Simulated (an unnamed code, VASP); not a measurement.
## One calculation of C, two programs

```xyz
8
Lattice="-1.2227 -2.1165 0.0000 1.2227 -2.1165 0.0000 0.1359 -1.1758 13.4515" Properties=species:S:1:pos:R:3 pbc="T T T"
C     0.0000   -1.4108    1.6814
C     0.0000   -3.5273    5.0443
C     0.0000   -1.4108    8.4072
C     0.0000   -3.5273   11.7701
C     0.0000   -2.8221    1.6814
C     0.0000   -0.7056    5.0443
C     0.0000   -2.8221    8.4072
C     0.0000   -0.7056   11.7701
```

Alike in both runs: task single point; functional LDA; k mesh 15 × 15 × 3; occupations gaussian, width 0.03 eV; no spin polarisation.

|  | VASP | unnamed code |
| --- | --- | --- |
| version | VASP 6.6.1 | unnamed code |
| potentials or method | VASP PAW LDA potentials, release 64 (C) | scalar-relativistic, plane waves, PAW |
| plane-wave cutoff (eV) | 520 | 520 |
| valence electrons in the cell | 32 | 32 |

|  | VASP | unnamed code | unnamed code less VASP |
| --- | --- | --- | --- |
| gap on the k mesh at the Fermi level (eV) | 0.12 | 0.12 | 0.000 |
| least direct gap on the mesh (eV) | 0.12 | 0.12 | 0.000 |
| pressure (GPa) | 0.9 | 0.0 | -0.90 |
| traceless stress, the component that is largest in VASP (GPa) | -1.05 | -0.03 | +1.021 |
| rms of the force components (eV/Å) | 0.006 | 0.006 | 0.0000 |

The unnamed code warns that its potentials were made for another functional, while VASP's fit it. LDA's correlation is that of Perdew and Zunger in VASP and of Perdew and Wang (1992) in the unnamed code. Atom by atom the forces differ by 0.000 eV/Å (rms over components).

Time and hardware:

- unnamed code: 22 s of wall time on 4 threads of an Arm Neoverse N1, started by `dft run input.yaml --threads 4 --pin off --max-ram 8192MiB --backend cpu --events-out ev --progress --plain --runs-dir out`.

Each run was timed once on a shared host, so it is rough. A run may also have computed things that aren't shown. The unnamed code was a development build. These times show the scale of the cost.
